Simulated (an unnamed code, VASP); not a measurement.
# Ba in VASP and in the unnamed code

Contents of INCAR:

```
SYSTEM = Ba
PREC     = Accurate       ! precision mode
ENCUT    = 520            ! plane-wave cutoff, eV
EDIFF    = 1E-6           ! SCF threshold, eV
ISMEAR   = -1             ! smearing method
SIGMA    = 0.05           ! smearing width, eV
LREAL    = .FALSE.        ! projectors in reciprocal space
LASPH    = .TRUE.         ! aspherical terms in the spheres
NELM     = 80             ! most SCF steps
ALGO     = Normal         ! electronic algorithm
ISIF     = 2              ! what is computed and relaxed
LWAVE    = .FALSE.        ! write WAVECAR
LCHARG   = .TRUE.         ! write CHGCAR
GGA      = PE             ! functional
LELF     = .TRUE.         ! ELF
LVHAR    = .TRUE.       
NBANDS   = 28             ! bands
```

The input KPOINTS:

```
regular mesh
0
G
  6 6 4
  0 0 0
```

Contents of POSCAR:

```
Ba
1.0
    4.4809890528      0.0000000000      0.0000000000
   -2.2404945264      3.8806503538      0.0000000000
    0.0000000000      0.0000000000     14.6966590892
Ba
4
Direct
    0.0000000000      0.0000000000      0.0000000000
    0.0000000000      0.0000000000      0.5000000000
    0.3333333333      0.6666666667      0.2500000000
    0.6666666667      0.3333333333      0.7500000000
```

Input for the unnamed code:

```yaml
crystal:
  lattice:
    - [4.4809890528, 0.0, 0.0]
    - [-2.2404945264, 3.8806503538, 0.0]
    - [0.0, 0.0, 14.6966590892]
  atoms:
    - { symbol: Ba, position: [0.0, 0.0, 0.0] }
    - { symbol: Ba, position: [0.0, 0.0, 0.5] }
    - { symbol: Ba, position: [0.3333333333, 0.6666666667, 0.25] }
    - { symbol: Ba, position: [0.6666666667, 0.3333333333, 0.75] }
kpoints:
  mp_grid: { grid: [6, 6, 4] }
scf:
  occupations: { method: fermi_dirac, width: 0.05 }
hamiltonian:
  xc: pbe
  pseudopotentials: { kind: all_electron, datasets: crystal }
output:
  forces: true
  stress: true
  eigenvalues: true
```

Change from the starting cell: volume scaled by 1, crystal datasets.

Alike in both runs: task single point; functional PBE; k mesh 6 × 6 × 4; occupations fermi-dirac, width 0.05 eV; no spin polarisation.

```csv
,VASP,unnamed code
version,VASP 6.6.1,unnamed code
potentials or method,"VASP PAW PBE potentials, release 64 (Ba_sv), cutoff 520 eV","all-electron PAW with datasets made for the crystal, scalar-relativistic"
```

|  | VASP | unnamed code | unnamed code less VASP |
| --- | --- | --- | --- |
| pressure (GPa) | 0.0 | 0.0 | -0.05 |

The unnamed code ran all-electron here, and VASP with PAW potentials.

Neither program's run includes spin-orbit coupling.

Time and hardware:

- unnamed code: 14 s of wall time on 1 thread of an Arm Neoverse V2, started by `dft run input.yaml --threads 1 --pin off --max-ram 3072MiB --backend cpu --events-out ev --progress --plain --runs-dir out`.

Each time is that of a single run on a host shared with other jobs, which can slow it. A time includes anything else that the run computed. The unnamed code was a development build.
